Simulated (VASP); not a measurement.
# BeGaTeP (Pmn2_1) in VASP: single point with PBE

Aim: the single point of BeGaTeP with PBE.

Everything below comes from runs of VASP 6.6.1. Logs are shortened: lines on timing, memory, paths and dates and some standing lists are left out, and cuts for length are marked.

### Step 1. The cell of the first run

It takes space group Pmn2_1 (No. 31, orthorhombic). Conventional cell: a = 3.894 Å, b = 7.889 Å, c = 5.507 Å, α = 90.00°, β = 90.00°, γ = 90.00°. Within 3.1 Å of Ga (site symmetry m) lie 3 P at 2.36 Å and 1 Te at 2.70 Å. P (site symmetry m) has 1 Be at 2.13 Å and 3 Ga at 2.36 Å within 2.8 Å. Within 2.8 Å of Be (site symmetry m) lie 1 P at 2.13 Å and 3 Te at 2.42 to 2.45 Å. Within 3.2 Å of Te (site symmetry m) lie 3 Be at 2.42 to 2.45 Å and 1 Ga at 2.70 Å.

### Step 2. Single point, PBE

File INCAR:

```
SYSTEM = BeGaTeP
PREC = Accurate
ENCUT = 520
EDIFF = 1E-6
ISMEAR = 0
SIGMA = 0.03
LREAL = .FALSE.
LASPH = .TRUE.
NELM = 120
ALGO = Normal
ISIF = 2
LWAVE = .FALSE.
LCHARG = .FALSE.
GGA = PE
NBANDS = 36
GGA_COMPAT = .FALSE.
```

File KPOINTS:

```
regular mesh
0
G
  6 6 4
  0 0 0
```

File POSCAR:

```
BeGaTeP
1.0
    3.8937583264      0.0000000000      0.0000000000
    0.0000000000      5.5066058190      0.0000000000
    0.0000000000      0.0000000000      7.8889789552
Ga P Be Te
2 2 2 2
Direct
    0.0000000000      0.0260184284      0.0180516552
    0.5000000000      0.5260184284      0.2287291198
    0.5000000000      0.2665519334     -0.0094680777
    0.0000000000      0.7665519334      0.2562488527
    0.0000000000     -0.0253607641      0.4834992368
    0.5000000000      0.4746392359      0.7632815382
    0.5000000000      0.2327904023      0.5024516059
    0.0000000000      0.7327904023      0.7443291691
```

Potentials or basis: VASP PAW PBE potentials, release 64 (Ga_d, P, Be, Te).

Command:

```bash
$ cat potpaw_PBE.64/Ga_d/POTCAR potpaw_PBE.64/P/POTCAR potpaw_PBE.64/Be/POTCAR potpaw_PBE.64/Te/POTCAR > POTCAR
$ mpirun -np 1 vasp_std > vasp.out
```

OUTCAR:

```text
SYSTEM = BeGaTeP
   PREC = Accurate
   ENCUT = 520
   EDIFF = 1E-6
   ISMEAR = 0
   LREAL = .FALSE.
   LASPH = .TRUE.
   NELM = 120
   ISIF = 2
   GGA = PE

 ion  position               nearest neighbor table
   1  0.000  0.026  0.018-   4 2.36   3 2.36   3 2.36   8 2.70
   2  0.500  0.526  0.229-   3 2.36   4 2.36   4 2.36   7 2.70
   3  0.500  0.267  0.991-   6 2.13   2 2.36   1 2.36   1 2.36
   4  0.000  0.767  0.256-   5 2.13   1 2.36   2 2.36   2 2.36
   5  0.000  0.975  0.483-   4 2.13   7 2.42   7 2.42   8 2.45
   6  0.500  0.475  0.763-   3 2.13   8 2.42   8 2.42   7 2.45
   7  0.500  0.233  0.502-   5 2.42   5 2.42   6 2.45   2 2.70
   8  0.000  0.733  0.744-   6 2.42   6 2.42   5 2.45   1 2.70

  LATTYP: Found a simple orthorhombic cell.
 ALAT       =     3.8937583264
 B/A-ratio  =     1.4142135586
 C/A-ratio  =     2.0260576784

  Lattice vectors:

 A1 = (   3.8937583264,   0.0000000000,   0.0000000000)
 A2 = (   0.0000000000,   5.5066058190,   0.0000000000)
 A3 = (   0.0000000000,   0.0000000000,   7.8889789552)

Analysis of symmetry for initial positions (statically):
=====================================================================
 Subroutine PRICEL returns:
 Original cell was already a primitive cell.

 Routine SETGRP: Setting up the symmetry group for a
 simple orthorhombic supercell.

 Subroutine GETGRP returns: Found  4 space group operations
 (whereof  2 operations were pure point group operations)
 out of a pool of  8 trial point group operations.

The static configuration has the point symmetry C_1h.
 The point group associated with its full space group is C_2v.

Analysis of symmetry for dynamics (positions and initial velocities):
=====================================================================
 Subroutine PRICEL returns:
 Original cell was already a primitive cell.

 Routine SETGRP: Setting up the symmetry group for a
 simple orthorhombic supercell.

 Subroutine GETGRP returns: Found  4 space group operations
 (whereof  2 operations were pure point group operations)
 out of a pool of  8 trial point group operations.

The dynamic configuration has the point symmetry C_1h.
 The point group associated with its full space group is C_2v.

 Subroutine INISYM returns: Found  4 space group operations
 (whereof  2 operations are pure point group operations),
 and found     1 'primitive' translations

----------------------------------------------------------------------------------------

                                     Primitive cell

  volume of cell :     169.1507

  direct lattice vectors                    reciprocal lattice vectors
     3.893758326  0.000000000  0.000000000     0.256821281  0.000000000  0.000000000
     0.000000000  5.506605819  0.000000000     0.000000000  0.181600070  0.000000000
     0.000000000  0.000000000  7.888978955     0.000000000  0.000000000  0.126759116

  length of vectors
     3.893758326  5.506605819  7.888978955     0.256821281  0.181600070  0.126759116

  position of ions in fractional coordinates (direct lattice)
     0.000000000  0.026018428  0.018051655
     0.500000000  0.526018428  0.228729120
     0.500000000  0.266551933  0.990531922
     0.000000000  0.766551933  0.256248853
     0.000000000  0.974639236  0.483499237
     0.500000000  0.474639236  0.763281538
     0.500000000  0.232790402  0.502451606
     0.000000000  0.732790402  0.744329169

  ion indices of the primitive-cell ions
   primitive index   ion index
                 1           1
                 2           2
                 3           3
                 4           4
                 5           5
                 6           6
                 7           7
                 8           8

----------------------------------------------------------------------------------------

 KPOINTS: regular mesh

Automatic generation of k-mesh.
 Grid dimensions read from file:
 generate k-points for:    6    6    4

 Generating k-lattice:

  Cartesian coordinates                     Fractional coordinates (reciprocal lattice)
     0.042803547  0.000000000  0.000000000     0.166666667  0.000000000  0.000000000
     0.000000000  0.030266678  0.000000000     0.000000000  0.166666667  0.000000000
     0.000000000  0.000000000  0.031689779     0.000000000  0.000000000  0.250000000

  Length of vectors
     0.042803547  0.030266678  0.031689779

  Shift w.r.t. Gamma in fractional coordinates (k-lattice)
     0.000000000  0.000000000  0.000000000

 Subroutine IBZKPT returns following result:
 ===========================================

 Found     48 irreducible k-points:

 Following reciprocal coordinates:
            Coordinates               Weight
  0.000000  0.000000  0.000000      1.000000
  0.166667  0.000000  0.000000      2.000000
  0.333333  0.000000  0.000000      2.000000
  0.500000  0.000000  0.000000      1.000000
  0.000000  0.166667  0.000000      2.000000
  0.166667  0.166667  0.000000      4.000000
[... 16 lines left out ...]
  0.333333  0.166667  0.250000      8.000000
  0.500000  0.166667  0.250000      4.000000
 [... further k-points ...]
   k-points           NKPTS =     48   k-points in BZ     NKDIM =     48   number of bands    NBANDS=     36
   number of dos      NEDOS =    301   number of ions     NIONS =      8
   total plane-waves  NPLWV =  75600
   dimension x,y,z NGX =    30 NGY =   42 NGZ =   60
   dimension x,y,z NGXF=    60 NGYF=   84 NGZF=  120
   ions per type =               2   2   2   2
   NGX,Y,Z   is equivalent  to a cutoff of  12.81, 12.68, 12.64 a.u.
   NGXF,Y,Z  is equivalent  to a cutoff of  25.62, 25.36, 25.29 a.u.
 SYSTEM =  BeGaTeP
   PREC   = accura    normal or accurate (medium, high low for compatibility)
   ISTART =      0    job   : 0-new  1-cont  2-samecut
   ICHARG =      2    charge: 1-file 2-atom 10-const
   ISPIN  =      1    spin polarized calculation?
   LNONCOLLINEAR =      F non collinear calculations
   LSORBIT =      F    spin-orbit coupling
   LASPH  =      T    aspherical Exc in radial PAW
   ENCUT  =  520.0 eV  38.22 Ry    6.18 a.u.   7.24 10.24 14.67*2*pi/ulx,y,z
   NELM   =    120;   NELMIN=  2; NELMDL= -5     # of ELM steps
   EDIFF  = 0.1E-05   stopping-criterion for ELM
   LREAL  =      F    real-space projection
   EDIFFG = 0.1E-04   stopping-criterion for IOM
   NSW    =      0    number of steps for IOM
   IBRION =     -1    ionic relax: 0-MD 1-quasi-New 2-CG
   NFREE  =      0    steps in history (QN), initial steepest desc. (CG)
   ISIF   =      2    stress and relaxation
   ISYM   =      2    0-nonsym 1-usesym 2-fastsym
   POTIM  = 0.5000    time-step for ionic-motion
   TEBEG  =    0.0;   TEEND  =   0.0 temperature during run
   PSTRESS=    0.0 pullay stress
   NELECT =      52.0000    total number of electrons
   NUPDOWN=      -1.0000    fix difference up-down
   EMIN   =  10.00;   EMAX   =-10.00  energy-range for DOS
   EFERMI =   0.00;   METHOD = LEGACY
   ISMEAR =     0;   SIGMA  =   0.03  broadening in eV -4-tet -1-fermi 0-gaus
   EFERMI_NEDOS =   21; number of points for ismear=-14 and -15
   IALGO  =     38    algorithm
   IMIX   =      4    mixing-type and parameters
     AMIX     =   0.40;   BMIX     =  1.00
     AMIX_MAG =   1.60;   BMIX_MAG =  1.00
  volume/ion in A,a.u.               =      21.14       142.69
  Fermi-wavevector in a.u.,A,eV,Ry     =   1.104887  2.087934 16.609668  1.220776
  Thomas-Fermi vector in A             =   2.241367
   LORBIT       =      0    0 simple, 1 ext, 2 COOP (PROOUT), +10 PAW based schemes
   GGA     = PE    functional components
   LHFCALC =     F    Hartree Fock is set to
   AEXX    =    0.0000 exact exchange contribution
   IVDW    =     0    specifies the selected vdW correction
   LEPSILON=     F    determine dielectric tensor
   LRPA    =     F    only Hartree local field effects (RPA)
 non-spin polarized calculation
 Gauss-broadening in eV      SIGMA  =   0.03
  energy-cutoff  :      520.00
  volume of cell :      169.15
 maximum number of plane-waves:      4596
 NGX is ok and might be reduce to    30
   NGX = 15   NGY = 21   NGZ = 29

 number of electron      51.9999989 magnetization

 Free energy of the ion-electron system (eV)
  ---------------------------------------------------
  ext. energy  EPLUGINS =         0.00000000
  ---------------------------------------------------
  free energy    TOTEN  =       -33.46366762 eV

  energy without entropy =      -33.46366762  energy(sigma->0) =      -33.46366762

 E-fermi :   5.1952     XC(G=0):  -9.4632

 val. band max:        5.0419578919   @ k =   0.0000   0.0000   0.0000
 cond. band min:       6.5971742395   @ k =   0.0000   0.1667   0.0000
 fundamental gap:      1.5552163477
 Fermi energy:         5.1951883564

 k-point     1 :       0.0000    0.0000    0.0000
  band No.  band energies     occupation
      1      -9.7375      2.00000
      2      -9.7254      2.00000
      3      -9.7013      2.00000
      4      -9.6677      2.00000
      5      -9.6424      2.00000
      6      -9.6310      2.00000
[... 28 lines left out ...]
     35      10.6005      0.00000
     36      10.7629      0.00000

 k-point     2 :       0.1667    0.0000    0.0000
  band No.  band energies     occupation
      1      -9.7343      2.00000
      2      -9.7301      2.00000
      3      -9.6994      2.00000
      4      -9.6684      2.00000
      5      -9.6389      2.00000
      6      -9.6360      2.00000
[... 28 lines left out ...]
     35       9.8902      0.00000
     36      10.0270      0.00000
[... 817 lines left out ...]
     35      10.6882      0.00000
     36      10.8260      0.00000

 k-point    24 :       0.5000    0.1667    0.2500
  band No.  band energies     occupation
      1      -9.7461      2.00000
      2      -9.7459      2.00000
      3      -9.6726      2.00000
      4      -9.6724      2.00000
      5      -9.6401      2.00000
      6      -9.6400      2.00000
[... 28 lines left out ...]
     35      10.8998      0.00000
     36      11.0451      0.00000

 [... further k-points ...]

------------------------ aborting loop because EDIFF is reached ----------------------------------------

  FORCE on cell =-STRESS in cart. coord.  units (eV):
  Direction    XX          YY          ZZ          XY          YZ          ZX
  --------------------------------------------------------------------------------------
  -------------------------------------------------------------------------------------
  Total        2.8175672      2.4059875      1.1312216      0.0000000      0.0000000      0.0000000
  in kB       26.6876966     22.7892572     10.7148106      0.0000000      0.0000000      0.0000000
  external PRESSURE =      20.0639215 kB  Pullay stress =       0.0000000 kB

 VOLUME and BASIS-vectors are now :
 -----------------------------------------------------------------------------
  energy-cutoff  :      520.00
  volume of cell :      169.15
      direct lattice vectors                 reciprocal lattice vectors
     3.893758326  0.000000000  0.000000000     0.256821281  0.000000000  0.000000000
     0.000000000  5.506605819  0.000000000     0.000000000  0.181600070  0.000000000
     0.000000000  0.000000000  7.888978955     0.000000000  0.000000000  0.126759116

 POSITION                                       TOTAL-FORCE (eV/Angst)
 -----------------------------------------------------------------------------------
      0.00000      0.14327      0.14241         0.000000      0.009461      0.009099
      1.94688      2.89658      1.80444         0.000000      0.009461     -0.009099
      1.94688      1.46780      7.81429         0.000000     -0.003931      0.003623
      0.00000      4.22110      2.02154         0.000000     -0.003931     -0.003623
      0.00000      5.36695      3.81432         0.000000     -0.019941     -0.001741
      1.94688      2.61365      6.02151         0.000000     -0.019941      0.001741
      1.94688      1.28188      3.96383         0.000000      0.014411     -0.001373
      0.00000      4.03519      5.87200         0.000000      0.014411      0.001373
 -----------------------------------------------------------------------------------
    total drift:                                0.000000      0.000538     -0.000129

  FREE ENERGIE OF THE ION-ELECTRON SYSTEM (eV)
  ---------------------------------------------------
  free  energy   TOTEN  =       -33.4636676228 eV

  energy  without entropy=      -33.4636676228  energy(sigma->0) =      -33.46366762
```

Wall time 6.2 min (1 thread of Intel Xeon 8481C, shared host); peak memory 0.45 GiB.

Results:

```
Free energy            : -33.4637 eV
Pressure               : 2.0 GPa
Largest force          : 0.020 eV/Å
Band gap on the k mesh : 1.56 eV (least direct gap 1.59 eV)
```

Forces on the atoms (eV/Å):
```
Ga   0.000  0.009  0.009
Ga   0.000  0.009 -0.009
P    0.000 -0.004  0.004
P    0.000 -0.004 -0.004
Be   0.000 -0.020 -0.002
Be   0.000 -0.020  0.002
Te   0.000  0.014 -0.001
Te   0.000  0.014  0.001
```

Stress tensor (GPa, compression positive):
```
2.67 0.00 0.00
0.00 2.28 0.00
0.00 0.00 1.07
```

Caveat: spin-orbit coupling is left out, which moves the levels of the heavy elements.
